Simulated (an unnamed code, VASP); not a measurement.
# InSbO in VASP and in the unnamed code

```
CELL_PARAMETERS angstrom
3.86027 0.00000 0.00000
-1.93013 3.34309 0.00000
0.00000 0.00000 5.47849
ATOMIC_POSITIONS crystal
In 0.00000 0.00000 0.00000
Sb 0.33333 0.66667 0.50000
O 0.66667 0.33333 0.50000
```

Change from the starting cell: species swapped into the NdAlSi type (P-6m2, No. 187).

Alike in both runs: task relaxation of cell and atoms; functional PBE; k mesh 12 × 12 × 8; occupations gaussian, width 0.1 eV; no spin polarisation.

```csv
,VASP,unnamed code
version,VASP 6.6.1,unnamed code
potentials or method,"VASP PAW PBE potentials, release 64 (In_d, Sb, O)","scalar-relativistic, plane waves, PAW"
plane-wave cutoff (eV),600,420
valence electrons in the cell,24,34
```

```csv
,VASP,unnamed code,unnamed code less VASP
"gap on the k mesh at the Fermi level, each at its own relaxed structure (eV)",none,none,-
relaxed volume (Å³/atom),23.18,23.28,+0.091
relaxed length of the cell vector where the two differ most in proportion (Å),3.871,3.886,+0.0146
```

A gap of «none» marks a metal or a gap that the smearing closes. VASP's potentials hold 24 valence electrons a cell and the unnamed code's 34, so a difference there can come from the potentials and not from the codes.

Spin-orbit coupling is off throughout.

Run times:

|  | VASP | unnamed code |
| --- | --- | --- |
| wall time | not given | 130 s |
| run on | 1 core | 1 thread |
| processor | Intel Xeon 6975P-C (Granite Rapids) | Intel Xeon Platinum 8488C (Sapphire Rapids) |
| launch command | `mpirun -np 1 vasp_std > vasp.out` | `dft run input.yaml --threads 1 --pin off --max-ram 2560MiB --backend cpu --events-out ev --progress --plain --runs-dir out` |

Each run was timed once on a shared host, so it is rough. The unnamed code's time covers its whole relaxation, of 7 steps. The unnamed code was a development build. These times show the scale of the cost.
